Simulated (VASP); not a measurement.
# Pt (Fm-3m) in VASP: a series of runs

Pt is run at these levels: BLYP; tasks: single point.

Everything below comes from runs of VASP 6.6.1. Logs are shortened: lines on timing, memory, paths and dates and some standing lists are left out, and cuts for length are marked.

## Step 1: The cell of the first run

The structure is cubic, space group Fm-3m (No. 225). The conventional cell has a = 4.051 Å, b = 4.051 Å, c = 4.051 Å, α = 90.00°, β = 90.00°, γ = 90.00°. Pt (site symmetry m-3m) has 12 Pt at 2.86 Å within 3.8 Å.

## Step 2: Single point, BLYP, collinear spin (16.62 Å³/atom)

Contents of INCAR:

```
  PREC = Accurate
  ENCUT = 520
  EDIFF = 1E-6
  ISMEAR = -1
  SIGMA = 0.05
  LREAL = F
  LASPH = T
  NELM = 150
  ALGO = Normal
  ISIF = 2
  LWAVE = F
  LCHARG = F
  ISPIN = 2
  MAGMOM = 1
  LORBIT = 11
  LMAXMIX = 4
  GGA = B5
  ALDAX = 1.0
  AGGAX = 1.0
  AGGAC = 1.0
  ALDAC = 0.0
  NBANDS = 15
```

Contents of KPOINTS:

```
regular mesh
0
Gamma
  22 22 22
```

Contents of POSCAR:

```
Pt
1.0
    0.0000000000      2.0255415881      2.0255415881
    2.0255415881      0.0000000000      2.0255415881
    2.0255415881      2.0255415881      0.0000000000
Pt
1
Direct
    0.0000000000      0.0000000000      0.0000000000
```

Potentials or basis: VASP PAW PBE potentials, release 64 (Pt).

Run with:

```sh
> cat potpaw_PBE.64/Pt/POTCAR > POTCAR
> mpirun -np 1 vasp_std > vasp.out
```

OUTCAR:

```text
PREC = Accurate
   ENCUT = 520
   EDIFF = 1E-6
   ISMEAR = -1
   LREAL = F
   LASPH = T
   NELM = 150
   ISIF = 2
   ISPIN = 2
   LORBIT = 11
   GGA = B5

 ion  position               nearest neighbor table
   1  0.000  0.000  0.000-

  LATTYP: Found a face centered cubic cell.
 ALAT       =     4.0510831762

  Lattice vectors:

 A1 = (   0.0000000000,   2.0255415881,   2.0255415881)
 A2 = (   2.0255415881,   0.0000000000,   2.0255415881)
 A3 = (   2.0255415881,   2.0255415881,   0.0000000000)

Analysis of symmetry for initial positions (statically):
=====================================================================
 Subroutine PRICEL returns:
 Original cell was already a primitive cell.

 Routine SETGRP: Setting up the symmetry group for a
 face centered cubic supercell.

 Subroutine GETGRP returns: Found 48 space group operations
 (whereof 48 operations were pure point group operations)
 out of a pool of 48 trial point group operations.

The static configuration has the point symmetry O_h .

Analysis of symmetry for dynamics (positions and initial velocities):
=====================================================================
 Subroutine PRICEL returns:
 Original cell was already a primitive cell.

 Routine SETGRP: Setting up the symmetry group for a
 face centered cubic supercell.

 Subroutine GETGRP returns: Found 48 space group operations
 (whereof 48 operations were pure point group operations)
 out of a pool of 48 trial point group operations.

The dynamic configuration has the point symmetry O_h .

Analysis of structural, dynamic, and magnetic symmetry:
=====================================================================
 Subroutine PRICEL returns:
 Original cell was already a primitive cell.

 Routine SETGRP: Setting up the symmetry group for a
 face centered cubic supercell.

 Subroutine GETGRP returns: Found 48 space group operations
 (whereof 48 operations were pure point group operations)
 out of a pool of 48 trial point group operations.

The overall configuration has the point symmetry O_h .

 Subroutine INISYM returns: Found 48 space group operations
 (whereof 48 operations are pure point group operations),
 and found     1 'primitive' translations

----------------------------------------------------------------------------------------

                                     Primitive cell

  volume of cell :      16.6209

  direct lattice vectors                    reciprocal lattice vectors
     0.000000000  2.025541588  2.025541588    -0.246847561  0.246847561  0.246847561
     2.025541588  0.000000000  2.025541588     0.246847561 -0.246847561  0.246847561
     2.025541588  2.025541588  0.000000000     0.246847561  0.246847561 -0.246847561

  length of vectors
     2.864548385  2.864548385  2.864548385     0.427552517  0.427552517  0.427552517

  position of ions in fractional coordinates (direct lattice)
     0.000000000  0.000000000  0.000000000

  ion indices of the primitive-cell ions
   primitive index   ion index
                 1           1

----------------------------------------------------------------------------------------

 KPOINTS: regular mesh

Automatic generation of k-mesh.
 Grid dimensions read from file:
 generate k-points for:   22   22   22

 Generating k-lattice:

  Cartesian coordinates                     Fractional coordinates (reciprocal lattice)
    -0.011220344  0.011220344  0.011220344     0.045454545  0.000000000  0.000000000
     0.011220344 -0.011220344  0.011220344     0.000000000  0.045454545  0.000000000
     0.011220344  0.011220344 -0.011220344     0.000000000  0.000000000  0.045454545

  Length of vectors
     0.019434205  0.019434205  0.019434205

  Shift w.r.t. Gamma in fractional coordinates (k-lattice)
     0.000000000  0.000000000  0.000000000

 Subroutine IBZKPT returns following result:
 ===========================================

 Found    328 irreducible k-points:

 Following reciprocal coordinates:
            Coordinates               Weight
  0.000000  0.000000  0.000000      1.000000
  0.045455  0.000000  0.000000      8.000000
  0.090909  0.000000  0.000000      8.000000
  0.136364  0.000000  0.000000      8.000000
  0.181818  0.000000  0.000000      8.000000
  0.227273  0.000000  0.000000      8.000000
[... 16 lines left out ...]
  0.500000  0.045455  0.000000     24.000000
 -0.454545  0.045455  0.000000     24.000000
 [... further k-points ...]
   k-points           NKPTS =    328   k-points in BZ     NKDIM =    328   number of bands    NBANDS=     15
   number of dos      NEDOS =    301   number of ions     NIONS =      1
   total plane-waves  NPLWV =  13824
   dimension x,y,z NGX =    24 NGY =   24 NGZ =   24
   dimension x,y,z NGXF=    48 NGYF=   48 NGZF=   48
   ions per type =               1
   NGX,Y,Z   is equivalent  to a cutoff of  13.93, 13.93, 13.93 a.u.
   NGXF,Y,Z  is equivalent  to a cutoff of  27.86, 27.86, 27.86 a.u.
 SYSTEM =  unknown system
[... 89 lines left out ...]
      2       6.7844      1.00000
      3       6.8440      1.00000
      4       6.8440      1.00000
      5       8.6309      1.00000
      6       8.6309      1.00000
      7      25.3361      0.00000
      8      29.0546      0.00000
      9      29.5949      0.00000
     10      29.5949      0.00000
     11      35.3917      0.00000
     12      39.0936      0.00000
     13      39.7993      0.00000
     14      39.7993      0.00000
     15      41.6244      0.00000
[... 365 lines left out ...]
      3       6.8239      1.00000
      4       9.3656      1.00000
      5      10.0839      0.35143
      6      10.9364      0.00000
      7      15.2645      0.00000
      8      24.9007      0.00000
      9      28.2217      0.00000
     10      28.2752      0.00000
     11      37.0218      0.00000
     12      37.1809      0.00000
     13      38.5500      0.00000
     14      42.3209      0.00000
     15      42.6143      0.00000

 k-point    24 :      -0.4545    0.0455    0.0000
  band No.  band energies     occupation
      1       3.8026      1.00000
      2       6.7422      1.00000
      3       6.8237      1.00000
      4       9.3308      1.00000
      5       9.9974      0.75341
      6      10.8562      0.00000
      7      15.4649      0.00000
      8      24.9257      0.00000
      9      28.0882      0.00000
     10      28.5251      0.00000
     11      36.8777      0.00000
     12      37.1354      0.00000
     13      38.4199      0.00000
     14      42.3991      0.00000
     15      42.5837      0.00000

 [... further k-points ...]

 spin component 2

 k-point     1 :       0.0000    0.0000    0.0000
  band No.  band energies     occupation
      1       1.0388      1.00000
      2       6.8164      1.00000
      3       6.8164      1.00000
      4       6.8164      1.00000
      5       8.6478      1.00000
      6       8.6478      1.00000
      7      25.2263      0.00000
      8      29.4872      0.00000
      9      29.4872      0.00000
     10      29.4872      0.00000
     11      34.9503      0.00000
     12      40.4256      0.00000
     13      40.4256      0.00000
     14      40.4256      0.00000
     15      41.2866      0.00000

 k-point     2 :       0.0455    0.0000    0.0000
  band No.  band energies     occupation
      1       1.1151      1.00000
      2       6.7862      1.00000
      3       6.8457      1.00000
      4       6.8457      1.00000
      5       8.6325      1.00000
      6       8.6325      1.00000
      7      25.3363      0.00000
      8      29.0548      0.00000
      9      29.5952      0.00000
     10      29.5952      0.00000
     11      35.3916      0.00000
     12      39.0944      0.00000
     13      39.8000      0.00000
     14      39.8000      0.00000
     15      41.6259      0.00000
[... 365 lines left out ...]
      3       6.8254      1.00000
      4       9.3667      1.00000
      5      10.0859      0.34266
      6      10.9373      0.00000
      7      15.2659      0.00000
      8      24.9008      0.00000
      9      28.2222      0.00000
     10      28.2757      0.00000
     11      37.0221      0.00000
     12      37.1812      0.00000
     13      38.5503      0.00000
     14      42.3227      0.00000
     15      42.6165      0.00000

 k-point    24 :      -0.4545    0.0455    0.0000
  band No.  band energies     occupation
      1       3.8037      1.00000
      2       6.7437      1.00000
      3       6.8252      1.00000
      4       9.3318      1.00000
      5       9.9994      0.74618
      6      10.8572      0.00000
      7      15.4662      0.00000
      8      24.9258      0.00000
      9      28.0887      0.00000
     10      28.5256      0.00000
     11      36.8780      0.00000
     12      37.1358      0.00000
     13      38.4202      0.00000
     14      42.4010      0.00000
     15      42.5861      0.00000

 [... further k-points ...]

------------------------ aborting loop because EDIFF is reached ----------------------------------------

  FORCE on cell =-STRESS in cart. coord.  units (eV):
  Direction    XX          YY          ZZ          XY          YZ          ZX
  --------------------------------------------------------------------------------------
  -------------------------------------------------------------------------------------
  Total        0.1067011      0.1067011      0.1067011      0.0000000      0.0000000     -0.0000000
  in kB       10.2855098     10.2855098     10.2855098      0.0000000      0.0000000     -0.0000000
  external PRESSURE =      10.2855098 kB  Pullay stress =       0.0000000 kB

 VOLUME and BASIS-vectors are now :
 -----------------------------------------------------------------------------
  energy-cutoff  :      520.00
  volume of cell :       16.62
      direct lattice vectors                 reciprocal lattice vectors
     0.000000000  2.025541588  2.025541588    -0.246847561  0.246847561  0.246847561
     2.025541588  0.000000000  2.025541588     0.246847561 -0.246847561  0.246847561
     2.025541588  2.025541588  0.000000000     0.246847561  0.246847561 -0.246847561

 POSITION                                       TOTAL-FORCE (eV/Angst)
 -----------------------------------------------------------------------------------
      0.00000      0.00000      0.00000        -0.000000     -0.000000     -0.000000
 -----------------------------------------------------------------------------------
    total drift:                               -0.000000      0.000000     -0.000000

  FREE ENERGIE OF THE ION-ELECTRON SYSTEM (eV)
  ---------------------------------------------------
  free  energy   TOTEN  =        -5.0089014027 eV

  energy  without entropy=       -4.9915880880  energy(sigma->0) =       -5.00024475

 total charge

# of ion       s       p       d       tot
------------------------------------------
    1        0.598   0.478   8.045   9.122

 magnetization (x)

# of ion       s       p       d       tot
------------------------------------------
    1       -0.000  -0.000   0.002   0.002
```

It took 2.2 min on 1 thread of Intel Xeon Platinum 8275CL at 3.00GHz (Skylake/Cascade Lake), shared host; peak memory 0.25 GiB.

What came out:

| Item | Value |
| --- | --- |
| Free energy | -5.0089 eV |
| Pressure | 1.0 GPa |
| Band gap on the k mesh | zero (filled and empty bands overlap) |
| Net moment | 0.00 μB per cell |
| Valence electrons inside the program's atomic spheres | Pt 9.12 |

Levels at points of the mesh, in eV from the Fermi level:
Spin up:
```csv
k point,band 1,band 2,band 3,band 4,band 5,band 6,band 7,band 8,band 9,band 10
"(0.00, 0.00, 0.00)",-9.01,-3.24,-3.24,-3.24,-1.41,-1.41,15.17,19.43,19.43,19.43
"(0.50, 0.00, 0.00)",-6.31,-3.28,-3.28,0.03,0.03,0.19,5.16,14.74,18.34,18.34
"(0.50, 0.50, 0.00)",-6.01,-5.64,-0.01,0.41,0.41,2.20,7.88,11.21,11.21,19.42
```
Spin down:
| k point | band 2 | band 3 | band 4 | band 5 | band 6 | band 7 | band 8 | band 9 |
| --- | --- | --- | --- | --- | --- | --- | --- | --- |
| (0.00, 0.00, 0.00) | -3.24 | -3.24 | -3.24 | -1.41 | -1.41 | 15.17 | 19.43 | 19.43 |
| (0.50, 0.00, 0.00) | -3.28 | -3.28 | 0.03 | 0.03 | 0.19 | 5.16 | 14.74 | 18.35 |
| (0.50, 0.50, 0.00) | -5.64 | -0.01 | 0.41 | 0.41 | 2.20 | 7.88 | 11.21 | 11.21 |

Caveat: the PAW data sets were made with another functional, which shifts forces and pressure a little; spin-orbit coupling is left out, which moves the levels of the heavy elements.

## Step 3: Single point, BLYP, non-collinear spin, typed start, spin-orbit coupling

Contents of INCAR:

```
SYSTEM = Pt
PREC     = Accurate       ! precision mode
ENCUT    = 520            ! plane-wave cutoff, eV
EDIFF    = 1E-6           ! SCF threshold, eV
ISMEAR   = -1             ! smearing method
SIGMA    = 0.05           ! smearing width, eV
LREAL    = .False.        ! projectors in reciprocal space
LASPH    = .True.         ! aspherical terms in the spheres
NELM     = 150            ! most SCF steps
ALGO     = Normal         ! electronic algorithm
ISIF     = 2              ! what is computed and relaxed
LWAVE    = .False.        ! write WAVECAR
LCHARG   = .True.         ! write CHGCAR
MAGMOM   = 0 0 1          ! initial moments
LORBIT   = 11             ! projections on sites
LSORBIT  = .True.         ! spin-orbit coupling
GGA_COMPAT= .False.      
LORBMOM  = .True.       
LMAXMIX  = 4              ! l up to which the mixer works
GGA      = B5             ! functional
ALDAX    = 1.0          
AGGAX    = 1.0          
AGGAC    = 1.0          
ALDAC    = 0.0          
LVHAR    = .True.       
NBANDS   = 21             ! bands
```

Contents of KPOINTS:

```
Automatic mesh
0
Gamma
  13 13 13
  0 0 0
```

POSCAR is that of step 2.

Potentials or basis: VASP PAW PBE potentials, release 64 (Pt).

Run with:

```sh
> cat potpaw_PBE.64/Pt/POTCAR > POTCAR
> mpirun -np 1 vasp_ncl > vasp.out
```

It took 3.2 min on 1 thread of Intel Xeon Platinum 8275CL at 3.00GHz (Skylake/Cascade Lake), shared host; peak memory 0.3 GiB.

It converged, with:

| Property | Result |
| --- | --- |
| Free energy | -5.3953 eV |
| Pressure | 2.0 GPa |
| Net moment | 0.01 μB per cell |
| Valence electrons inside the program's atomic spheres | Pt 9.12 |

Moments on the atoms (μB; x, y, z):
```
Pt  0.00 0.00 0.01
```

Caveat: the PAW data sets were made with another functional, which shifts forces and pressure a little.

## Step 4: Single point, BLYP, collinear spin (17.29 Å³/atom)

This run uses another cell than the first one, of 17.29 Å³/atom.

Contents of INCAR:

```
SYSTEM = Pt
PREC = Accurate
ENCUT = 520
EDIFF = 1E-6
ISMEAR = -1
SIGMA = 0.05
LREAL = .FALSE.
LASPH = .TRUE.
NELM = 150
ALGO = Normal
ISIF = 2
LWAVE = .FALSE.
LCHARG = .TRUE.
ISPIN = 2
MAGMOM = 1
LORBIT = 11
LMAXMIX = 4
GGA = B5
ALDAX = 1.0
AGGAX = 1.0
AGGAC = 1.0
ALDAC = 0.0
LELF = .TRUE.
LVHAR = .TRUE.
NBANDS = 15
```

Contents of KPOINTS:

```
regular mesh
0
G
  22 22 22
  0 0 0
```

Contents of POSCAR:

```
Pt
1.0
    0.0000000000      2.0521965078      2.0521965078
    2.0521965078      0.0000000000      2.0521965078
    2.0521965078      2.0521965078      0.0000000000
Pt
1
Direct
    0.0000000000      0.0000000000      0.0000000000
```

Run with:

```sh
> cat potpaw_PBE.64/Pt/POTCAR > POTCAR
> mpirun -np 1 vasp_std > vasp.out
```

Wall time 2.7 min (1 thread of Intel Xeon Platinum 8275CL at 3.00GHz (Skylake/Cascade Lake), shared host); peak memory 0.25 GiB.

It converged, with:

```
Free energy                                           : -4.9980 eV
Pressure                                              : -6.2 GPa
Band gap on the k mesh                                : zero (filled and empty bands overlap)
Net moment                                            : 0.00 μB per cell
Valence electrons inside the program's atomic spheres : Pt 9.04
```

Levels at points of the mesh, in eV from the Fermi level:
Spin up:
```csv
k point,band 1,band 2,band 3,band 4,band 5,band 6,band 7,band 8,band 9,band 10
"(0.00, 0.00, 0.00)",-8.62,-3.03,-3.03,-3.03,-1.32,-1.32,15.23,19.27,19.27,19.27
"(0.50, 0.00, 0.00)",-5.96,-3.07,-3.07,0.02,0.02,0.34,4.90,14.79,18.04,18.04
"(0.50, 0.50, 0.00)",-5.64,-5.29,-0.01,0.38,0.38,2.27,7.50,11.07,11.07,18.96
```
Spin down:
```tsv
k point	band 1	band 2	band 3	band 4	band 5	band 6	band 7	band 8	band 9	band 10
(0.00, 0.00, 0.00)	-8.62	-3.03	-3.03	-3.03	-1.32	-1.32	15.23	19.27	19.27	19.27
(0.50, 0.00, 0.00)	-5.96	-3.07	-3.07	0.02	0.02	0.34	4.90	14.79	18.04	18.04
(0.50, 0.50, 0.00)	-5.64	-5.29	-0.01	0.38	0.38	2.27	7.50	11.07	11.07	18.96
```

Caveat: the cell stands under tension; the PAW data sets were made with another functional, which shifts forces and pressure a little; spin-orbit coupling is left out, which moves the levels of the heavy elements.

## Step 5: Single point, BLYP, collinear spin (17.95 Å³/atom)

This run uses another cell than the first one, of 17.95 Å³/atom.

Contents of INCAR:

```
PREC = Accurate
ENCUT = 520
EDIFF = 1E-7
ISMEAR = -1
SIGMA = 0.05
LREAL = False
LASPH = True
NELM = 150
ALGO = Normal
ISIF = 2
LWAVE = False
LCHARG = False
ISPIN = 2
MAGMOM = 1
LORBIT = 11
LMAXMIX = 4
GGA = B5
ALDAX = 1.0
AGGAX = 1.0
AGGAC = 1.0
ALDAC = 0.0
NBANDS = 15
```

Contents of KPOINTS:

```
regular mesh
0
Gamma
  22 22 22
```

Contents of POSCAR:

```
Pt
1.0
    0.0000000000      2.0781764368      2.0781764368
    2.0781764368      0.0000000000      2.0781764368
    2.0781764368      2.0781764368      0.0000000000
Pt
1
Direct
    0.0000000000      0.0000000000      0.0000000000
```

Run with:

```sh
> cat potpaw_PBE.64/Pt/POTCAR > POTCAR
> mpirun -np 1 vasp_std > vasp.out
```

Run time: 2.7 min. Hardware: 1 thread of Intel Xeon Platinum 8275CL at 3.00GHz (Skylake/Cascade Lake), shared host; peak memory 0.26 GiB.

The run converged. Its results:

```yaml
Free_energy: -4.9609 eV
Pressure: -11.6 GPa
Band_gap_on_the_k_mesh: zero (filled and empty bands overlap)
Net_moment: 0.00 μB per cell
Valence_electrons_inside_the_program's_atomic_spheres: Pt 8.98
```

Levels at points of the mesh, in eV from the Fermi level:
Spin up:
| k point | band 1 | band 2 | band 3 | band 4 | band 5 | band 6 | band 7 | band 8 | band 9 | band 10 |
| --- | --- | --- | --- | --- | --- | --- | --- | --- | --- | --- |
| (0.00, 0.00, 0.00) | -8.26 | -2.85 | -2.85 | -2.85 | -1.24 | -1.24 | 15.27 | 19.10 | 19.10 | 19.10 |
| (0.50, 0.00, 0.00) | -5.63 | -2.88 | -2.88 | 0.02 | 0.02 | 0.48 | 4.65 | 14.83 | 17.74 | 17.74 |
| (0.50, 0.50, 0.00) | -5.30 | -4.98 | -0.02 | 0.35 | 0.35 | 2.33 | 7.15 | 10.93 | 10.93 | 18.53 |
Spin down:
| k point | band 1 | band 2 | band 3 | band 4 | band 5 | band 6 | band 7 | band 8 | band 9 | band 10 |
| --- | --- | --- | --- | --- | --- | --- | --- | --- | --- | --- |
| (0.00, 0.00, 0.00) | -8.26 | -2.85 | -2.85 | -2.85 | -1.24 | -1.24 | 15.27 | 19.10 | 19.10 | 19.10 |
| (0.50, 0.00, 0.00) | -5.63 | -2.88 | -2.88 | 0.02 | 0.02 | 0.48 | 4.65 | 14.83 | 17.74 | 17.74 |
| (0.50, 0.50, 0.00) | -5.30 | -4.97 | -0.02 | 0.35 | 0.35 | 2.33 | 7.15 | 10.93 | 10.93 | 18.54 |

Caveat: the cell stands under tension; the PAW data sets were made with another functional, which shifts forces and pressure a little; spin-orbit coupling is left out, which moves the levels of the heavy elements.

## Step 6: Summary

```tsv
spin	cell	k mesh	gap on the mesh (eV)	pressure (GPa)	moment (μB)
collinear	a = 2.865 Å, angles 60.0°, 1 atom	22 × 22 × 22	none	1.0	0.00
non-collinear, typed start, SOC	a = 2.865 Å, angles 60.0°, 1 atom	13 × 13 × 13	-	2.0	0.01
collinear	a = 2.902 Å, angles 60.0°, 1 atom	22 × 22 × 22	none	-6.2	0.00
collinear	a = 2.939 Å, angles 60.0°, 1 atom	22 × 22 × 22	none	-11.6	0.00
```

Alike in all rows: task single point; level BLYP; potentials or basis VASP PAW PBE potentials, release 64 (Pt); cutoff (eV) 520; smearing fermi-dirac 0.05 eV.

Caveats: the PAW data sets were made with another functional, which shifts forces and pressure a little; spin-orbit coupling is left out, which moves the levels of the heavy elements (at least some runs); the cell stands under tension (at least some runs).

Absolute energies hang on the potentials; compare differences alone.
